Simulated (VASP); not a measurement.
# BiRu (rocksalt type) (Fm-3m) in VASP: single point with LDA

Aim: the single point of BiRu (rocksalt type) with LDA.

All numbers are computed with VASP 6.6.1; they aren't measurements. Logs are shortened: lines on timing, memory, paths and dates and some standing lists are left out, and cuts for length are marked.

### 1 The cell of the first run

Symmetry: Fm-3m, No. 225, cubic system. The conventional cell has a = 4.576 Å, b = 4.576 Å, c = 4.576 Å, α = 90.00°, β = 90.00°, γ = 90.00°. Within 3.0 Å of Ru (site symmetry m-3m) lie 6 Bi at 2.29 Å. Within 3.0 Å of Bi (site symmetry m-3m) lie 6 Ru at 2.29 Å.

### 2 Single point, LDA (11.98 Å³/atom)

File POSCAR:

```
BiRu
1.0
    0.0000000000      2.2878462473      2.2878462473
    2.2878462473      0.0000000000      2.2878462473
    2.2878462473      2.2878462473      0.0000000000
Ru Bi
1 1
Direct
    0.0000000000      0.0000000000      0.0000000000
    0.5000000000      0.5000000000      0.5000000000
```

File INCAR.step1:

```
PREC     = Accurate       # precision mode
ENCUT    = 400            # plane-wave cutoff, eV
EDIFF    = 1E-6           # SCF threshold, eV
ISMEAR   = -1             # smearing method
SIGMA    = 0.08           # smearing width, eV
LREAL    = False          # projectors in reciprocal space
LASPH    = True           # aspherical terms in the spheres
NELM     = 120            # most SCF steps
ALGO     = Normal         # electronic algorithm
ISIF     = 2              # what is computed and relaxed
LWAVE    = False          # write WAVECAR
LCHARG   = True           # write CHGCAR
LMAXMIX  = 4              # l up to which the mixer works
GGA      = CA             # functional
NBANDS   = 22             # bands
GGA_COMPAT= False        
NEDOS    = 2001           # points of the DOS
LORBIT   = 11             # projections on sites
```

File KPOINTS.step1:

```
regular mesh
0
Gamma
  13 13 13
```

File INCAR.step2:

```
PREC     = Accurate       # precision mode
ENCUT    = 400            # plane-wave cutoff, eV
EDIFF    = 1E-6           # SCF threshold, eV
ISMEAR   = -5             # smearing method
SIGMA    = 0.08           # smearing width, eV
LREAL    = False          # projectors in reciprocal space
LASPH    = True           # aspherical terms in the spheres
NELM     = 120            # most SCF steps
ALGO     = Normal         # electronic algorithm
ISIF     = 2              # what is computed and relaxed
LWAVE    = False          # write WAVECAR
LCHARG   = False          # write CHGCAR
LMAXMIX  = 4              # l up to which the mixer works
GGA      = CA             # functional
LORBIT   = 11             # projections on sites
NEDOS    = 2001           # points of the DOS
ICHARG   = 11             # starting density
GGA_COMPAT= False
```

File KPOINTS.step2:

```
regular mesh
0
Gamma
  20 20 20
```

Potentials or basis: VASP PAW LDA potentials, release 64 (Ru_pv, Bi_d).

The run is started by

```bash
$ cat potpaw_LDA.64/Ru_pv/POTCAR potpaw_LDA.64/Bi_d/POTCAR > POTCAR
$ cp INCAR.step1 INCAR
$ cp KPOINTS.step1 KPOINTS
$ mpirun -np 1 vasp_std > vasp.out
$ cp INCAR.step2 INCAR
$ cp KPOINTS.step2 KPOINTS
$ mpirun -np 1 vasp_std > vasp.out
```

OUTCAR:

```text
PREC = Accurate
   ENCUT = 400
   EDIFF = 1E-6
   ISMEAR = -5
   LREAL = False
   LASPH = True
   NELM = 120
   ISIF = 2
   GGA = CA
   LORBIT = 11
   ICHARG = 11

 ion  position               nearest neighbor table
   1  0.000  0.000  0.000-   2 2.29   2 2.29   2 2.29   2 2.29   2 2.29   2 2.29
   2  0.500  0.500  0.500-   1 2.29   1 2.29   1 2.29   1 2.29   1 2.29   1 2.29

  LATTYP: Found a face centered cubic cell.
 ALAT       =     4.5756924946

  Lattice vectors:

 A1 = (   0.0000000000,   2.2878462473,   2.2878462473)
 A2 = (   2.2878462473,   0.0000000000,   2.2878462473)
 A3 = (   2.2878462473,   2.2878462473,   0.0000000000)

Analysis of symmetry for initial positions (statically):
=====================================================================
 Subroutine PRICEL returns:
 Original cell was already a primitive cell.

 Routine SETGRP: Setting up the symmetry group for a
 face centered cubic supercell.

 Subroutine GETGRP returns: Found 48 space group operations
 (whereof 48 operations were pure point group operations)
 out of a pool of 48 trial point group operations.

The static configuration has the point symmetry O_h .

Analysis of symmetry for dynamics (positions and initial velocities):
=====================================================================
 Subroutine PRICEL returns:
 Original cell was already a primitive cell.

 Routine SETGRP: Setting up the symmetry group for a
 face centered cubic supercell.

 Subroutine GETGRP returns: Found 48 space group operations
 (whereof 48 operations were pure point group operations)
 out of a pool of 48 trial point group operations.

The dynamic configuration has the point symmetry O_h .

 Subroutine INISYM returns: Found 48 space group operations
 (whereof 48 operations are pure point group operations),
 and found     1 'primitive' translations

----------------------------------------------------------------------------------------

                                     Primitive cell

  volume of cell :      23.9503

  direct lattice vectors                    reciprocal lattice vectors
     0.000000000  2.287846247  2.287846247    -0.218546155  0.218546155  0.218546155
     2.287846247  0.000000000  2.287846247     0.218546155 -0.218546155  0.218546155
     2.287846247  2.287846247  0.000000000     0.218546155  0.218546155 -0.218546155

  length of vectors
     3.235503192  3.235503192  3.235503192     0.378533044  0.378533044  0.378533044

  position of ions in fractional coordinates (direct lattice)
     0.000000000  0.000000000  0.000000000
     0.500000000  0.500000000  0.500000000

  ion indices of the primitive-cell ions
   primitive index   ion index
                 1           1
                 2           2

----------------------------------------------------------------------------------------

 KPOINTS: regular mesh

Automatic generation of k-mesh.
 Grid dimensions read from file:
 generate k-points for:   20   20   20

 Generating k-lattice:

  Cartesian coordinates                     Fractional coordinates (reciprocal lattice)
    -0.010927308  0.010927308  0.010927308     0.050000000  0.000000000  0.000000000
     0.010927308 -0.010927308  0.010927308     0.000000000  0.050000000  0.000000000
     0.010927308  0.010927308 -0.010927308     0.000000000  0.000000000  0.050000000

  Length of vectors
     0.018926652  0.018926652  0.018926652

  Shift w.r.t. Gamma in fractional coordinates (k-lattice)
     0.000000000  0.000000000  0.000000000

 TETIRR: Found   1093 inequivalent tetrahedra from    48000

 Subroutine IBZKPT returns following result:
 ===========================================

 Found    256 irreducible k-points:

 Following reciprocal coordinates:
            Coordinates               Weight
  0.000000  0.000000  0.000000      1.000000
  0.050000  0.000000  0.000000      8.000000
  0.100000  0.000000  0.000000      8.000000
  0.150000  0.000000  0.000000      8.000000
  0.200000  0.000000  0.000000      8.000000
  0.250000  0.000000  0.000000      8.000000
[... 16 lines left out ...]
 -0.400000  0.050000  0.000000     24.000000
 -0.350000  0.050000  0.000000     24.000000
 [... further k-points ...]
   k-points           NKPTS =    256   k-points in BZ     NKDIM =    256   number of bands    NBANDS=     18
   number of dos      NEDOS =   2001   number of ions     NIONS =      2
   total plane-waves  NPLWV =  13824
   dimension x,y,z NGX =    24 NGY =   24 NGZ =   24
   dimension x,y,z NGXF=    48 NGYF=   48 NGZF=   48
   ions per type =               1   1
   NGX,Y,Z   is equivalent  to a cutoff of  12.33, 12.33, 12.33 a.u.
   NGXF,Y,Z  is equivalent  to a cutoff of  24.66, 24.66, 24.66 a.u.
 SYSTEM =  unknown system
   PREC   = accura    normal or accurate (medium, high low for compatibility)
   ISTART =      0    job   : 0-new  1-cont  2-samecut
   ICHARG =     11    charge: 1-file 2-atom 10-const
   ISPIN  =      1    spin polarized calculation?
   LNONCOLLINEAR =      F non collinear calculations
   LSORBIT =      F    spin-orbit coupling
   LASPH  =      T    aspherical Exc in radial PAW
   ENCUT  =  400.0 eV  29.40 Ry    5.42 a.u.   5.28  5.28  5.28*2*pi/ulx,y,z
   NELM   =    120;   NELMIN=  2; NELMDL=  0     # of ELM steps
   EDIFF  = 0.1E-05   stopping-criterion for ELM
   LREAL  =      F    real-space projection
   EDIFFG = 0.1E-04   stopping-criterion for IOM
   NSW    =      0    number of steps for IOM
   IBRION =     -1    ionic relax: 0-MD 1-quasi-New 2-CG
   NFREE  =      0    steps in history (QN), initial steepest desc. (CG)
   ISIF   =      2    stress and relaxation
   ISYM   =      2    0-nonsym 1-usesym 2-fastsym
   POTIM  = 0.5000    time-step for ionic-motion
   TEBEG  =    0.0;   TEEND  =   0.0 temperature during run
   PSTRESS=    0.0 pullay stress
   NELECT =      29.0000    total number of electrons
   NUPDOWN=      -1.0000    fix difference up-down
   EMIN   =  10.00;   EMAX   =-10.00  energy-range for DOS
   EFERMI =   0.00;   METHOD = LEGACY
   ISMEAR =    -5;   SIGMA  =   0.08  broadening in eV -4-tet -1-fermi 0-gaus
   EFERMI_NEDOS =   21; number of points for ismear=-14 and -15
   IALGO  =     38    algorithm
   IMIX   =      4    mixing-type and parameters
     AMIX     =   0.40;   BMIX     =  1.00
     AMIX_MAG =   1.60;   BMIX_MAG =  1.00
  volume/ion in A,a.u.               =      11.98        80.81
  Fermi-wavevector in a.u.,A,eV,Ry     =   1.744900  3.297384 41.425355  3.044678
  Thomas-Fermi vector in A             =   2.816691
   LORBIT       =     11    0 simple, 1 ext, 2 COOP (PROOUT), +10 PAW based schemes
   GGA     = CA    functional components
   LHFCALC =     F    Hartree Fock is set to
   AEXX    =    0.0000 exact exchange contribution
   IVDW    =     0    specifies the selected vdW correction
   LEPSILON=     F    determine dielectric tensor
   LRPA    =     F    only Hartree local field effects (RPA)
 non-spin polarized calculation
 Fermi weights with tetrahedron method with Bloechl corrections
  energy-cutoff  :      400.00
  volume of cell :       23.95
 maximum number of plane-waves:       448
 NGX is ok and might be reduce to    24

 number of electron      28.9999993 magnetization

 Free energy of the ion-electron system (eV)
  ---------------------------------------------------
  ext. energy  EPLUGINS =         0.00000000
  ---------------------------------------------------
  free energy    TOTEN  =        -5.93411773 eV

  energy without entropy =       -5.93411773  energy(sigma->0) =       -5.93411773

 E-fermi :  20.8835     XC(G=0): -15.3696

 val. band max:       20.9603381070   @ k =  -0.2500   0.4000   0.1500
 cond. band min:      20.8271560392   @ k =   0.5000   0.4500   0.0500
 fundamental gap:     -0.1331820678
 Fermi energy:        20.8834564807

 k-point     1 :       0.0000    0.0000    0.0000
  band No.  band energies     occupation
      1     -22.1999      2.00000
      2     -22.1999      2.00000
      3     -22.1999      2.00000
      4      -4.5750      2.00000
      5      -4.5750      2.00000
      6      -4.2018      2.00000
[... 10 lines left out ...]
     17      25.0293      0.00000
     18      25.0624      0.00000

 k-point     2 :       0.0500    0.0000    0.0000
  band No.  band energies     occupation
      1     -22.2092      2.00000
      2     -22.2040      2.00000
      3     -22.2040      2.00000
      4      -4.5576      2.00000
      5      -4.5576      2.00000
      6      -4.1975      2.00000
[... 10 lines left out ...]
     17      25.2780      0.00000
     18      25.2780      0.00000

 k-point     3 :       0.1000    0.0000    0.0000
  band No.  band energies     occupation
      1     -22.2335      2.00000
      2     -22.2143      2.00000
      3     -22.2143      2.00000
      4      -4.5068      2.00000
      5      -4.5068      2.00000
      6      -4.1846      2.00000
[... 10 lines left out ...]
     17      25.9352      0.00000
     18      25.9352      0.00000

 k-point     4 :       0.1500    0.0000    0.0000
  band No.  band energies     occupation
      1     -22.2713      2.00000
      2     -22.2302      2.00000
      3     -22.2302      2.00000
      4      -4.4274      2.00000
      5      -4.4274      2.00000
      6      -4.1641      2.00000
[... 10 lines left out ...]
     17      26.8328      0.00000
     18      26.8328      0.00000

 k-point     5 :       0.2000    0.0000    0.0000
  band No.  band energies     occupation
      1     -22.3185      2.00000
      2     -22.2504      2.00000
      3     -22.2504      2.00000
      4      -4.3275      2.00000
      5      -4.3275      2.00000
      6      -4.1374      2.00000
[... 10 lines left out ...]
     17      27.8324      0.00000
     18      27.8324      0.00000

 k-point     6 :       0.2500    0.0000    0.0000
  band No.  band energies     occupation
      1     -22.3695      2.00000
      2     -22.2723      2.00000
      3     -22.2723      2.00000
      4      -4.2183      2.00000
      5      -4.2183      2.00000
      6      -4.1068      2.00000
[... 307 lines left out ...]
 k-point    21 :       0.5000    0.0500    0.0000
  band No.  band energies     occupation
      1     -22.5285      2.00000
      2     -22.3444      2.00000
      3     -22.3420      2.00000
      4      -3.9993      2.00000
      5      -3.9304      2.00000
      6      -3.9243      2.00000
[... 10 lines left out ...]
     17      29.9279      0.00000
     18      30.0075      0.00000

 k-point    22 :      -0.4500    0.0500    0.0000
  band No.  band energies     occupation
      1     -22.5260      2.00000
      2     -22.3430      2.00000
      3     -22.3413      2.00000
      4      -4.0001      2.00000
      5      -3.9428      2.00000
      6      -3.9208      2.00000
[... 10 lines left out ...]
     17      29.8372      0.00000
     18      30.1343      0.00000

 k-point    23 :      -0.4000    0.0500    0.0000
  band No.  band energies     occupation
      1     -22.5086      2.00000
      2     -22.3371      2.00000
      3     -22.3311      2.00000
      4      -4.0148      2.00000
      5      -3.9790      2.00000
      6      -3.9399      2.00000
[... 10 lines left out ...]
     17      29.6889      0.00000
     18      30.4034      0.00000

 k-point    24 :      -0.3500    0.0500    0.0000
  band No.  band energies     occupation
      1     -22.4786      2.00000
      2     -22.3253      2.00000
      3     -22.3154      2.00000
      4      -4.0512      2.00000
      5      -4.0315      2.00000
      6      -3.9794      2.00000
[... 10 lines left out ...]
     17      29.4474      0.00000
     18      30.6239      0.00000

 [... further k-points ...]

------------------------ aborting loop because EDIFF is reached ----------------------------------------

  FORCE on cell =-STRESS in cart. coord.  units (eV):
  Direction    XX          YY          ZZ          XY          YZ          ZX
  --------------------------------------------------------------------------------------
  -------------------------------------------------------------------------------------
  Total       38.3189946     38.3189946     38.3189946     -0.0000000     -0.0000000      0.0000000
  in kB     2563.3870641   2563.3870641   2563.3870641     -0.0000000     -0.0000000      0.0000000
  external PRESSURE =    2563.3870641 kB  Pullay stress =       0.0000000 kB

 VOLUME and BASIS-vectors are now :
 -----------------------------------------------------------------------------
  energy-cutoff  :      400.00
  volume of cell :       23.95
      direct lattice vectors                 reciprocal lattice vectors
     0.000000000  2.287846247  2.287846247    -0.218546155  0.218546155  0.218546155
     2.287846247  0.000000000  2.287846247     0.218546155 -0.218546155  0.218546155
     2.287846247  2.287846247  0.000000000     0.218546155  0.218546155 -0.218546155

 POSITION                                       TOTAL-FORCE (eV/Angst)
 -----------------------------------------------------------------------------------
      0.00000      0.00000      0.00000         0.000000     -0.000000     -0.000000
      2.28785      2.28785      2.28785         0.000000      0.000000      0.000000
 -----------------------------------------------------------------------------------
    total drift:                                0.000000     -0.000000     -0.000000

  FREE ENERGIE OF THE ION-ELECTRON SYSTEM (eV)
  ---------------------------------------------------
  free  energy   TOTEN  =        -5.9341177304 eV

  energy  without entropy=       -5.9341177304  energy(sigma->0) =       -5.93411773

 total charge

# of ion       s       p       d       tot
------------------------------------------
    1        0.476   6.442   7.278  14.197
    2        1.475   2.242  10.275  13.992
--------------------------------------------------
tot          1.952   8.684  17.553  28.189
```

Run time: 78 s. Hardware: 1 thread of Intel Xeon 8481C, shared host; peak memory 0.19 GiB.

What came out:

| Item | Value |
| --- | --- |
| Valence electrons inside the program's atomic spheres | Ru 14.20; Bi 13.99 |

Caveat: spin-orbit coupling is left out, which moves the levels of the heavy elements.
